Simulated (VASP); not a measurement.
Write the native input for VASP 6.6.1 that does the following.

| Quantity | Value |
| --- | --- |
| Task | single point |
| Functional | PBE |
| Potentials or basis | VASP PAW PBE potentials, release 64 (O, Li_sv) |
| Cutoff | 750 eV |
| k mesh | 2 × 2 × 2 |
| Occupations | gaussian, width 0.01 eV |
| Spin | no spin polarisation |
| Dipole correction | no |
| Further INCAR settings | ALGO = Normal; EDIFF = 1e-06; NBANDS = 13 |

The structure of Li2O lies in POSCAR:

```
Li2O
1.0
    0.0000000000      2.2291500000      2.2291500000
    2.2291500000      0.0000000000      2.2291500000
    2.2291500000      2.2291500000      0.0000000000
O Li
1 2
Direct
    0.0000000000      0.0000000000      0.0000000000
    0.2650000000      0.2500000000      0.2400000000
    0.7063403300      0.7935090500      0.8069784200
```

One way to write it, as run:

INCAR

```
PREC = Accurate
ENCUT = 750
EDIFF = 1E-6
ISMEAR = 0
SIGMA = 0.01
LREAL = F
LASPH = T
NELM = 120
ALGO = Normal
ISIF = 2
LWAVE = F
LCHARG = F
GGA = PE
NBANDS = 13
GGA_COMPAT = F
```

KPOINTS

```
regular mesh
0
Gamma
  2 2 2
```

Potentials or basis: VASP PAW PBE potentials, release 64 (O, Li_sv).

Run with:

```bash
$ cat potpaw_PBE.64/O/POTCAR potpaw_PBE.64/Li_sv/POTCAR > POTCAR
$ mpirun -np 1 vasp_std > vasp.out
```

It gave:

```
Pressure               : 16.4 GPa
Largest force          : 1.458 eV/Å
Band gap on the k mesh : 4.73 eV, indirect (least direct gap 5.64 eV)
```

Caveat: the k points lie up to 1.22 Å⁻¹ apart; forces of over 1 eV/Å act on the atoms, so gaps and moduli don't describe the material at rest.

It took 3 s on 1 thread of Intel(R) Xeon(R) 6975P-C (Granite Rapids) (shared host), peak memory 0.14 GiB.
